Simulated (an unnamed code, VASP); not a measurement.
# Two plane-wave programs on YH3O3

```
O H Y
1.0
     6.22224    0.00000    0.00000
    -3.11112    5.38863    0.00000
     0.00000    0.00000    3.52206
O H Y
6 6 2
Cartesian
  1.4933 1.6791 0.8805
  -0.7075 2.1328 2.6415
  4.0214 0.4537 0.8805
  1.6178 3.7095 2.6415
  3.8186 3.2558 0.8805
  -0.9103 4.9349 2.6415
  1.1612 0.7741 0.8805
  -0.0898 1.3927 2.6415
  4.9712 0.6186 0.8805
  1.9499 4.6145 2.6415
  3.2009 3.9959 0.8805
  -1.8601 4.7700 2.6415
  0.0000 3.5924 0.8805
  3.1111 1.7962 2.6415
```

Alike in both runs: task single point; functional r2SCAN; k mesh 5 × 5 × 7; no spin polarisation.

```csv
,VASP,unnamed code
version,VASP 6.6.1,unnamed code
potentials or method,"VASP PAW PBE potentials, release 64 (O, H, Y_sv)",PAW plane waves
plane-wave cutoff (eV),520,500
occupations,"fermi-dirac, width 0.1 eV",fermi-dirac
valence electrons in the cell,64,64
```

|  | VASP | unnamed code | unnamed code less VASP |
| --- | --- | --- | --- |
| gap on the k mesh at the Fermi level (eV) | 3.76 | 3.83 | +0.074 |
| pressure (GPa) | 2.3 | 2.0 | -0.29 |
| traceless stress, the component that is largest in VASP (GPa) | 0.79 | 1.29 | +0.503 |
| rms of the force components (eV/Å) | 0.117 | 0.171 | +0.0539 |

VASP's potentials were made for PBE, not for r2SCAN. Atom by atom the forces differ by 0.094 eV/Å (rms over components). The unnamed code's warnings: structure snapped to symmetry.
